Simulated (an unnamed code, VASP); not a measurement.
## Two plane-wave programs on Sn

```
Sn
1.0
     0.00000    3.14823    3.24560
     3.14823    0.00000    3.24560
     3.14823    3.14823    0.00000
Sn
2
Direct
  0.50000 0.50000 0.50000
  0.75000 0.75000 0.75000
```

Change from the starting cell: strain -0.030 along x and y, +0.000 along z, atoms carried along.

Alike in both runs: task single point; functional PBE; k mesh 12 × 12 × 12; occupations gaussian, width 0.15 eV; no spin polarisation.

|  | VASP | unnamed code |
| --- | --- | --- |
| version | VASP 6.6.1 | unnamed code |
| potentials or method | VASP PAW PBE potentials, release 64 (Sn_d) | scalar-relativistic, plane waves, PAW |
| plane-wave cutoff (eV) | 520 | 420 |
| valence electrons in the cell | 28 | 28 |

```tsv
	VASP	unnamed code	unnamed code less VASP
gap on the k mesh at the Fermi level (eV)	none	none	-
pressure (GPa)	6.7	6.7	+0.09
traceless stress, the component that is largest in VASP (GPa)	-0.63	-0.63	0.000
```

A gap of «none» marks a metal or a gap that the smearing closes.

Time and hardware:

- unnamed code: 13 s of wall time on 1 thread of an Intel Xeon Platinum 8259CL (Skylake/Cascade Lake), started by `dft run input.yaml --threads 1 --pin off --max-ram 2560MiB --backend cpu --events-out ev --progress --plain --runs-dir out`.

Each run was timed once on a shared host, so it is rough. A run may also have computed things that aren't shown. The unnamed code was a development build.
